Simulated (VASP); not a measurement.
# Ni2H (P3m1) in VASP: notebook

The runs below take Ni2H through single point, with PBEsol.

Program: VASP 6.6.1. These are calculated values, not measurements. Logs are shortened: lines on timing, memory, paths and dates and some standing lists are left out, and cuts for length are marked.

### Step 1. The cell of the first run

The structure is trigonal, space group P3m1 (No. 156). Conventional cell: a = 2.516 Å, b = 2.516 Å, c = 4.184 Å, α = 90.00°, β = 90.00°, γ = 120.00°. Within 2.7 Å of Ni (site symmetry 3m) lie 3 H at 1.82 Å and 12 Ni at 2.48 to 2.61 Å. Within 2.7 Å of Ni (site symmetry 3m) lie 3 H at 1.80 Å and 12 Ni at 2.48 to 2.61 Å. H (site symmetry 3m) has 6 Ni at 1.80 to 1.82 Å within 2.4 Å.

### Step 2. Single point, PBEsol, collinear spin, ferromagnetic start

INCAR reads:

```
SYSTEM = Ni2H
ALGO = Normal
EDIFF = 1E-6
ENCUT = 600
GGA = PS
GGA_COMPAT = .FALSE.
ISIF = 2
ISMEAR = 0
ISPIN = 2
LASPH = .TRUE.
LCHARG = .TRUE.
LELF = .TRUE.
LMAXMIX = 4
LORBIT = 11
LREAL = .FALSE.
LVHAR = .TRUE.
LWAVE = .FALSE.
MAGMOM = 0.92 0.91 0.02
NBANDS = 22
NELM = 200
NUPDOWN = 1.8
PREC = Accurate
SIGMA = 0.02
```

KPOINTS reads:

```
k-points
0
G
  10 10 6
  0 0 0
```

POSCAR reads:

```
Ni2H
1.0
    2.5155610000      0.0000000000      0.0000000000
   -1.2577805000      2.1785397308      0.0000000000
    0.0000000000      0.0000000000      4.1837080000
Ni H
2 1
Direct
    0.6666666667      0.3333333333      0.2886950000
    0.0000000000      0.0000000000      0.7705680000
    0.3333333333      0.6666666667      0.0247350000
```

Potentials or basis: VASP PAW PBE potentials, release 64 (Ni, H).

Started as:

```
$ cat potpaw_PBE.64/Ni/POTCAR potpaw_PBE.64/H/POTCAR > POTCAR
$ mpirun -np 1 vasp_std > vasp.out
```

OUTCAR:

```text
SYSTEM = Ni2H
   EDIFF = 1E-6
   ENCUT = 600
   GGA = PS
   ISIF = 2
   ISMEAR = 0
   ISPIN = 2
   LASPH = .TRUE.
   LORBIT = 11
   LREAL = .FALSE.
   NELM = 200
   NUPDOWN = 1.8
   PREC = Accurate

 ion  position               nearest neighbor table
   1  0.667  0.333  0.289-   3 1.82   3 1.82   3 1.82   2 2.48   2 2.48   2 2.48   2 2.61   2 2.61
                             2 2.61
   2  0.000  0.000  0.771-   3 1.80   3 1.80   3 1.80   1 2.48   1 2.48   1 2.48   1 2.61   1 2.61
                             1 2.61
   3  0.333  0.667  0.025-   2 1.80   2 1.80   2 1.80   1 1.82   1 1.82   1 1.82

  LATTYP: Found a hexagonal cell.
 ALAT       =     2.5155610000
 C/A-ratio  =     1.6631312061

  Lattice vectors:

 A1 = (   2.5155610000,   0.0000000000,   0.0000000000)
 A2 = (  -1.2577805000,   2.1785397308,   0.0000000000)
 A3 = (   0.0000000000,   0.0000000000,   4.1837080000)

Analysis of symmetry for initial positions (statically):
=====================================================================
 Subroutine PRICEL returns:
 Original cell was already a primitive cell.

 Routine SETGRP: Setting up the symmetry group for a
 hexagonal supercell.

 Subroutine GETGRP returns: Found  6 space group operations
 (whereof  6 operations were pure point group operations)
 out of a pool of 24 trial point group operations.

The static configuration has the point symmetry C_3v.

Analysis of symmetry for dynamics (positions and initial velocities):
=====================================================================
 Subroutine PRICEL returns:
 Original cell was already a primitive cell.

 Routine SETGRP: Setting up the symmetry group for a
 hexagonal supercell.

 Subroutine GETGRP returns: Found  6 space group operations
 (whereof  6 operations were pure point group operations)
 out of a pool of 24 trial point group operations.

The dynamic configuration has the point symmetry C_3v.

Analysis of structural, dynamic, and magnetic symmetry:
=====================================================================
 Subroutine PRICEL returns:
 Original cell was already a primitive cell.

 Routine SETGRP: Setting up the symmetry group for a
 hexagonal supercell.

 Subroutine GETGRP returns: Found  6 space group operations
 (whereof  6 operations were pure point group operations)
 out of a pool of 24 trial point group operations.

The overall configuration has the point symmetry C_3v.

 Subroutine INISYM returns: Found  6 space group operations
 (whereof  6 operations are pure point group operations),
 and found     1 'primitive' translations

----------------------------------------------------------------------------------------

                                     Primitive cell

  volume of cell :      22.9278

  direct lattice vectors                    reciprocal lattice vectors
     2.515561000  0.000000000  0.000000000     0.397525641  0.229511536  0.000000000
    -1.257780500  2.178539731  0.000000000     0.000000000  0.459023072  0.000000000
     0.000000000  0.000000000  4.183708000     0.000000000  0.000000000  0.239022417

  length of vectors
     2.515561000  2.515561000  4.183708000     0.459023072  0.459023072  0.239022417

  position of ions in fractional coordinates (direct lattice)
     0.666666667  0.333333333  0.288695000
     0.000000000  0.000000000  0.770568000
     0.333333333  0.666666667  0.024735000

  ion indices of the primitive-cell ions
   primitive index   ion index
                 1           1
                 2           2
                 3           3

----------------------------------------------------------------------------------------

 KPOINTS: k-points

Automatic generation of k-mesh.
 Grid dimensions read from file:
 generate k-points for:   10   10    6

 Generating k-lattice:

  Cartesian coordinates                     Fractional coordinates (reciprocal lattice)
     0.039752564  0.022951154  0.000000000     0.100000000  0.000000000  0.000000000
     0.000000000  0.045902307  0.000000000     0.000000000  0.100000000  0.000000000
     0.000000000  0.000000000  0.039837070     0.000000000  0.000000000  0.166666667

  Length of vectors
     0.045902307  0.045902307  0.039837070

  Shift w.r.t. Gamma in fractional coordinates (k-lattice)
     0.000000000  0.000000000  0.000000000

 Subroutine IBZKPT returns following result:
 ===========================================

 Found     72 irreducible k-points:

 Following reciprocal coordinates:
            Coordinates               Weight
  0.000000  0.000000  0.000000      1.000000
  0.100000  0.000000  0.000000      6.000000
  0.200000  0.000000  0.000000      6.000000
  0.300000  0.000000  0.000000      6.000000
  0.400000  0.000000  0.000000      6.000000
  0.500000  0.000000  0.000000      3.000000
[... 16 lines left out ...]
  0.000000  0.400000  0.166667      6.000000
  0.500000  0.000000  0.166667      6.000000
 [... further k-points ...]
   k-points           NKPTS =     72   k-points in BZ     NKDIM =     72   number of bands    NBANDS=     22
   number of dos      NEDOS =    301   number of ions     NIONS =      3
   total plane-waves  NPLWV =  14400
   dimension x,y,z NGX =    20 NGY =   20 NGZ =   36
   dimension x,y,z NGXF=    40 NGYF=   40 NGZF=   72
   ions per type =               2   1
   NGX,Y,Z   is equivalent  to a cutoff of  13.22, 13.22, 14.31 a.u.
   NGXF,Y,Z  is equivalent  to a cutoff of  26.43, 26.43, 28.61 a.u.
 SYSTEM =  Ni2H
   PREC   = accura    normal or accurate (medium, high low for compatibility)
   ISTART =      0    job   : 0-new  1-cont  2-samecut
   ICHARG =      2    charge: 1-file 2-atom 10-const
   ISPIN  =      2    spin polarized calculation?
   LNONCOLLINEAR =      F non collinear calculations
   LSORBIT =      F    spin-orbit coupling
   LASPH  =      T    aspherical Exc in radial PAW
   ENCUT  =  600.0 eV  44.10 Ry    6.64 a.u.   5.02  5.02  8.36*2*pi/ulx,y,z
   NELM   =    200;   NELMIN=  2; NELMDL= -5     # of ELM steps
   EDIFF  = 0.1E-05   stopping-criterion for ELM
   LREAL  =      F    real-space projection
   EDIFFG = 0.1E-04   stopping-criterion for IOM
   NSW    =      0    number of steps for IOM
   IBRION =     -1    ionic relax: 0-MD 1-quasi-New 2-CG
   NFREE  =      0    steps in history (QN), initial steepest desc. (CG)
   ISIF   =      2    stress and relaxation
   ISYM   =      2    0-nonsym 1-usesym 2-fastsym
   POTIM  = 0.5000    time-step for ionic-motion
   TEBEG  =    0.0;   TEEND  =   0.0 temperature during run
   PSTRESS=    0.0 pullay stress
   NELECT =      21.0000    total number of electrons
   NUPDOWN=       1.8000    fix difference up-down
   EMIN   =  10.00;   EMAX   =-10.00  energy-range for DOS
   EFERMI =   0.00;   METHOD = LEGACY
   ISMEAR =     0;   SIGMA  =   0.02  broadening in eV -4-tet -1-fermi 0-gaus
   EFERMI_NEDOS =   21; number of points for ismear=-14 and -15
   IALGO  =     38    algorithm
   IMIX   =      4    mixing-type and parameters
     AMIX     =   0.40;   BMIX     =  1.00
     AMIX_MAG =   1.60;   BMIX_MAG =  1.00
  volume/ion in A,a.u.               =       7.64        51.57
  Fermi-wavevector in a.u.,A,eV,Ry     =   1.589867  3.004412 34.391119  2.527676
  Thomas-Fermi vector in A             =   2.688650
   LORBIT       =     11    0 simple, 1 ext, 2 COOP (PROOUT), +10 PAW based schemes
   GGA     = PS    functional components
   LHFCALC =     F    Hartree Fock is set to
   AEXX    =    0.0000 exact exchange contribution
   IVDW    =     0    specifies the selected vdW correction
   LEPSILON=     F    determine dielectric tensor
   LRPA    =     F    only Hartree local field effects (RPA)
 spin polarized calculation
 Gauss-broadening in eV      SIGMA  =   0.02
  energy-cutoff  :      600.00
  volume of cell :       22.93
 maximum number of plane-waves:       776
   NGX =  9   NGY =  9   NGZ = 17

 number of electron      21.0000007 magnetization       1.7999960

 Free energy of the ion-electron system (eV)
  ---------------------------------------------------
  ext. energy  EPLUGINS =         0.00000000
  ---------------------------------------------------
  free energy    TOTEN  =       -15.38044287 eV

  energy without entropy =      -15.37939521  energy(sigma->0) =      -15.37991904

 E-fermi :   9.3399     XC(G=0): -13.5720

 val. band max:       10.5646222140   @ k =   0.2000   0.0000   0.0000
 cond. band min:       9.3423174466   @ k =   0.3000   0.1000   0.5000
 fundamental gap:     -1.2223047674
 Fermi energy:        10.5770113032

 spin component 1

 k-point     1 :       0.0000    0.0000    0.0000
  band No.  band energies     occupation
      1      -2.1777      1.00000
      2       4.2113      1.00000
      3       6.1959      1.00000
      4       6.7754      1.00000
      5       6.7754      1.00000
      6       6.8357      1.00000
[... 14 lines left out ...]
     21      34.9879      0.00000
     22      37.8723      0.00000

 k-point     2 :       0.1000    0.0000    0.0000
  band No.  band energies     occupation
      1      -1.8785      1.00000
      2       4.4327      1.00000
      3       5.9025      1.00000
      4       6.4886      1.00000
      5       6.9188      1.00000
      6       6.9238      1.00000
[... 14 lines left out ...]
     21      35.6378      0.00000
     22      37.0052      0.00000

 k-point     3 :       0.2000    0.0000    0.0000
  band No.  band energies     occupation
      1      -1.0251      1.00000
      2       4.9481      1.00000
      3       5.3407      1.00000
      4       6.2178      1.00000
      5       6.6938      1.00000
      6       7.1951      1.00000
[... 14 lines left out ...]
     21      35.5727      0.00000
     22      35.7240      0.00000
[... 476 lines left out ...]
 k-point    23 :       0.0000    0.4000    0.1667
  band No.  band energies     occupation
      1       1.3990      1.00000
      2       4.9165      1.00000
      3       5.2537      1.00000
      4       5.8641      1.00000
      5       6.8500      1.00000
      6       6.9369      1.00000
[... 14 lines left out ...]
     21      34.2441      0.00000
     22      36.8176      0.00000

 k-point    24 :       0.5000    0.0000    0.1667
  band No.  band energies     occupation
      1       1.9748      1.00000
      2       4.5410      1.00000
      3       5.2246      1.00000
      4       5.8281      1.00000
      5       6.8704      1.00000
      6       7.0080      1.00000
[... 14 lines left out ...]
     21      36.1042      0.00000
     22      36.5783      0.00000

 [... further k-points ...]

 spin component 2

 k-point     1 :       0.0000    0.0000    0.0000
  band No.  band energies     occupation
      1      -2.0480      1.00000
      2       4.7651      1.00000
      3       6.4149      1.00000
      4       7.6625      1.00000
      5       7.6625      1.00000
      6       7.6867      1.00000
[... 14 lines left out ...]
     21      35.1575      0.00000
     22      38.0660      0.00000

 k-point     2 :       0.1000    0.0000    0.0000
  band No.  band energies     occupation
      1      -1.7475      1.00000
      2       5.0031      1.00000
      3       6.1927      1.00000
      4       7.3599      1.00000
      5       7.8133      1.00000
      6       7.8254      1.00000
[... 14 lines left out ...]
     21      35.8878      0.00000
     22      37.2443      0.00000

 k-point     3 :       0.2000    0.0000    0.0000
  band No.  band energies     occupation
      1      -0.8877      1.00000
      2       5.5734      1.00000
      3       5.7715      1.00000
      4       7.0062      1.00000
      5       7.5687      1.00000
      6       8.0239      1.00000
[... 14 lines left out ...]
     21      35.7400      0.00000
     22      35.9283      0.00000
[... 476 lines left out ...]
 k-point    23 :       0.0000    0.4000    0.1667
  band No.  band energies     occupation
      1       1.6428      1.00000
      2       5.5714      1.00000
      3       5.7911      1.00000
      4       6.5371      1.00000
      5       7.6276      1.00000
      6       7.7241      1.00000
[... 14 lines left out ...]
     21      34.4481      0.00000
     22      37.0460      0.00000

 k-point    24 :       0.5000    0.0000    0.1667
  band No.  band energies     occupation
      1       2.2778      1.00000
      2       5.0671      1.00000
      3       5.8821      1.00000
      4       6.5207      1.00000
      5       7.6558      1.00000
      6       7.8080      1.00000
[... 14 lines left out ...]
     21      36.2824      0.00000
     22      36.8090      0.00000

 [... further k-points ...]

------------------------ aborting loop because EDIFF is reached ----------------------------------------

  FORCE on cell =-STRESS in cart. coord.  units (eV):
  Direction    XX          YY          ZZ          XY          YZ          ZX
  --------------------------------------------------------------------------------------
  -------------------------------------------------------------------------------------
  Total        0.5886236      0.5886236      0.4999664      0.0000000      0.0000000      0.0000000
  in kB       41.1326336     41.1326336     34.9373302      0.0000000      0.0000000      0.0000000
  external PRESSURE =      39.0675325 kB  Pullay stress =       0.0000000 kB

 VOLUME and BASIS-vectors are now :
 -----------------------------------------------------------------------------
  energy-cutoff  :      600.00
  volume of cell :       22.93
      direct lattice vectors                 reciprocal lattice vectors
     2.515561000  0.000000000  0.000000000     0.397525641  0.229511536  0.000000000
    -1.257780500  2.178539731  0.000000000     0.000000000  0.459023072  0.000000000
     0.000000000  0.000000000  4.183708000     0.000000000  0.000000000  0.239022417

 POSITION                                       TOTAL-FORCE (eV/Angst)
 -----------------------------------------------------------------------------------
      1.25778      0.72618      1.20782        -0.000000      0.000000      0.236993
      0.00000      0.00000      3.22383         0.000000     -0.000000     -0.288129
     -0.00000      1.45236      0.10348         0.000000     -0.000000      0.051136
 -----------------------------------------------------------------------------------
    total drift:                               -0.000001      0.000001      0.000008

  FREE ENERGIE OF THE ION-ELECTRON SYSTEM (eV)
  ---------------------------------------------------
  free  energy   TOTEN  =       -15.3804428716 eV

  energy  without entropy=      -15.3793952145  energy(sigma->0) =      -15.37991904

 total charge

# of ion       s       p       d       tot
------------------------------------------
    1        0.474   0.570   8.353   9.397
    2        0.475   0.579   8.360   9.415
    3        0.511   0.041   0.000   0.553
--------------------------------------------------
tot          1.461   1.190  16.713  19.364

 magnetization (x)

# of ion       s       p       d       tot
------------------------------------------
    1        0.009   0.023   0.855   0.887
    2        0.008   0.024   0.841   0.873
    3        0.014   0.000   0.000   0.014
--------------------------------------------------
tot          0.030   0.047   1.695   1.773
```

It took 2.4 min on 1 thread of Intel Xeon 8259CL, shared host; peak memory 0.2 GiB.

What came out:

```
Free energy                                           : -15.3804 eV
Pressure                                              : 3.9 GPa
Largest force                                         : 0.288 eV/Å
Net moment                                            : 1.80 μB per cell
Site moments                                          : Ni +0.89, +0.87; H +0.01 μB
Valence electrons inside the program's atomic spheres : Ni 9.40, 9.41; H 0.55
```

Forces in eV/Å, atoms in the order of the input:
```
Ni   0.000  0.000  0.237
Ni   0.000  0.000 -0.288
H    0.000  0.000  0.051
```

Stress tensor (GPa, compression positive):
```
4.11 0.00 0.00
0.00 4.11 0.00
0.00 0.00 3.49
```

Caveat: the cell stands under pressure; the PAW data sets were made with another functional, which shifts forces and pressure a little; the total moment is fixed, so each spin has its own Fermi level and the state may be an excited one.

### Step 3. Single point, PBEsol, collinear spin, ferromagnetic start

INCAR reads:

```
PREC     = Accurate       # precision mode
ENCUT    = 600            # plane-wave cutoff, eV
EDIFF    = 1E-6           # SCF threshold, eV
ISMEAR   = 0              # smearing method
SIGMA    = 0.02           # smearing width, eV
LREAL    = F              # projectors in reciprocal space
LASPH    = T              # aspherical terms in the spheres
NELM     = 200            # most SCF steps
ALGO     = Normal         # electronic algorithm
ISIF     = 2              # what is computed and relaxed
LWAVE    = F              # write WAVECAR
LCHARG   = F              # write CHGCAR
ISPIN    = 2              # spin polarisation
MAGMOM   = 1.28 1.26 0.06 # initial moments
LORBIT   = 11             # projections on sites
NUPDOWN  = 2.7            # fixed moment
LMAXMIX  = 4              # l up to which the mixer works
GGA      = PS             # functional
NBANDS   = 22             # bands
GGA_COMPAT= F
```

KPOINTS reads:

```
regular mesh
0
Gamma
  10 10 6
```

POSCAR is that of step 2.

Potentials or basis: VASP PAW PBE potentials, release 64 (Ni, H).

Started as:

```
$ cat potpaw_PBE.64/Ni/POTCAR potpaw_PBE.64/H/POTCAR > POTCAR
$ mpirun -np 1 vasp_std > vasp.out
```

It took 2.4 min on 1 thread of Intel Xeon 8259CL, shared host; peak memory 0.2 GiB.

It converged, with:

```yaml
Free_energy: -14.3870 eV
Pressure: 12.0 GPa
Largest_force: 0.517 eV/Å
Net_moment: 2.70 μB per cell
Site_moments: Ni +1.29, +1.28; H +0.03 μB
Valence_electrons_inside_the_program's_atomic_spheres: Ni 9.37, 9.39; H 0.56
```

Forces on the atoms (eV/Å):
```
Ni   0.000  0.000  0.458
Ni   0.000  0.000 -0.517
H    0.000  0.000  0.059
```

Stress tensor (GPa, compression positive):
```
13.27  0.00  0.00
 0.00 13.27  0.00
 0.00  0.00  9.37
```

Caveat: the cell stands under pressure; the PAW data sets were made with another functional, which shifts forces and pressure a little; the total moment is fixed, so each spin has its own Fermi level and the state may be an excited one.

[end of part 1 of 2]
